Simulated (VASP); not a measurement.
Here is a VASP 6.6.1 calculation.

The input INCAR:

```
SYSTEM = TePt
PREC = Accurate
ENCUT = 400
EDIFF = 1E-6
ISMEAR = 0
SIGMA = 0.1
LREAL = .FALSE.
LASPH = .TRUE.
NELM = 120
ALGO = Normal
ISIF = 2
LWAVE = .FALSE.
LCHARG = .TRUE.
LDIPOL = .TRUE.
IDIPOL = 3
DIPOL = 0.5 0.5 0.409
GGA = PE
IVDW = 12
LELF = .TRUE.
LVHAR = .TRUE.
LVACPOTAV = .TRUE.
NBANDS = 42
ISYM = 0
GGA_COMPAT = .FALSE.
NELMDL = -8
```

File KPOINTS:

```
Automatic mesh
0
G
  9 9 1
  0 0 0
```

POSCAR

```
TePt
1.0
    3.9425953958      0.0000000000      0.0000000000
   -1.9712976979      3.4143877696      0.0000000000
    0.0000000000      0.0000000000     25.5723228354
Te Pt
4 4
Direct
    0.0000000000      0.0000000000      0.1759714997
    0.0000000000      0.0000000000      0.3338046947
    0.0000000000      0.5000000000      0.4835759934
    0.0000000000      0.5000000000      0.6414091884
    0.6666666667      0.3333333333      0.2255944503
    0.3333333333      0.6666666667      0.2841817441
   -0.6666666667      0.1666666667      0.5331989440
   -0.3333333333     -0.1666666667      0.5917862378
```

Potentials or basis: VASP PAW PBE potentials, release 64 (Te, Pt).

Run with:

```sh
$ cat potpaw_PBE.64/Te/POTCAR potpaw_PBE.64/Pt/POTCAR > POTCAR
$ mpirun -np 1 vasp_std > vasp.out
```

Predict the dispersion energy per atom.

-0.458 eV.

Estimate the band gap on the k mesh.

zero (bands 32 and 33 overlap by 2.10 eV).

Estimate the largest force.

0.221 eV/Å.

Forces in eV/Å, atoms in the order of the input:
```
Te   0.005  0.003  0.062
Te  -0.005 -0.003  0.221
Te  -0.005 -0.003 -0.220
Te   0.005  0.003 -0.062
Pt  -0.001  0.000  0.026
Pt   0.001  0.001 -0.002
Pt   0.001  0.001  0.003
Pt  -0.001  0.000 -0.026
```

Caveat: spin-orbit coupling is left out, which moves the levels of the heavy elements.

Time and hardware: the PBE+D3(BJ) single point behind this (8 atoms in its input) needed 17 min (wall time) on one MPI rank of virtual AMD Turin. The host was shared with other jobs, which can slow a run.
